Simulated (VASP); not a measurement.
ScGaI6:

```
Sc Ga I
1.0
     6.37986    3.63847    2.31713
    -6.39880    3.71772    2.24120
     0.05916   -7.36512    2.29375
Sc Ga I
1 1 6
Direct
  0.99687 0.00005 0.99782
  0.49758 0.50215 0.49648
  0.44065 0.25116 0.09231
  0.24724 0.07902 0.43117
  0.90932 0.56040 0.74808
  0.74318 0.91289 0.56285
  0.55903 0.74587 0.91621
  0.07178 0.43490 0.24728
```

| Quantity | Value |
| --- | --- |
| Program | VASP 6.6.1 |
| Task | relaxation of cell and atoms |
| Functional | PBEsol |
| Potentials or basis | VASP PAW PBE potentials, release 64 (Sc_sv, Ga_d, I) |
| Cutoff | 500 eV |
| k mesh | 4 × 4 × 4 |
| Occupations | fermi-dirac, width 0.05 eV |
| Spin | no spin polarisation |

At the start: pressure -0.3 GPa; volume 40.29 Å³/atom.

Task: How do energy, volume and symmetry change on relaxing?

Result: Over 15 steps the energy falls by 3.8 meV/atom and the volume is 40.20 Å³/atom (-0.2 %); space group P1 (No. 1, to 0.1 Å) before, R-3 (No. 148, to 0.1 Å).

Step by step:
```
step  energy change (eV)  largest force (eV/Å)  pressure (GPa)  volume (Å³)
   1              0.0000                0.2959           -0.27       322.29
   2             -0.0157                0.1627            0.08       319.13
   3             -0.0179                0.1360            0.27       317.50
   4             -0.0250                0.0800            0.04       319.32
   5             -0.0255                0.0987           -0.03       319.91
   6             -0.0273                0.0710           -0.01       319.90
   7             -0.0284                0.0380            0.02       319.88
   8             -0.0291                0.0308            0.01       320.27
   9             -0.0295                0.0417           -0.01       320.74
  10             -0.0298                0.0217            0.03       320.72
  11             -0.0299                0.0213            0.04       320.72
  12             -0.0300                0.0311           -0.04       321.63
  13             -0.0300                0.0229           -0.01       321.36
  14             -0.0301                0.0140           -0.01       321.49
  15             -0.0302                0.0080            0.00       321.59
```

Final structure:
```cif
data_structure
_symmetry_space_group_name_H-M 'P 1'
_symmetry_Int_Tables_number 1
_cell_length_a 7.7122
_cell_length_b 7.7240
_cell_length_c 7.7547
_cell_angle_alpha 111.921
_cell_angle_beta 111.803
_cell_angle_gamma 111.625
_cell_volume 321.59
loop_
_atom_site_label
_atom_site_type_symbol
_atom_site_fract_x
_atom_site_fract_y
_atom_site_fract_z
_atom_site_occupancy
Sc1 Sc 0.99567 0.99801 0.99883 1
Ga1 Ga 0.49560 0.49823 0.49908 1
I1 I 0.43488 0.25171 0.08672 1
I2 I 0.24764 0.08385 0.43559 1
I3 I 0.91033 0.56016 0.74576 1
I4 I 0.74347 0.91286 0.56283 1
I5 I 0.55697 0.74549 0.91188 1
I6 I 0.08109 0.43613 0.25152 1
```

Caveat: the PAW data sets were made with another functional, which shifts forces and pressure a little.

The PBEsol cell relaxation behind this (8 atoms in its input) needed 1.7 h (wall time) on one MPI rank of virtual AMD Turin. The command was `mpirun -np 1 vasp_std > vasp.out`. The host was shared with other jobs, which can slow a run.
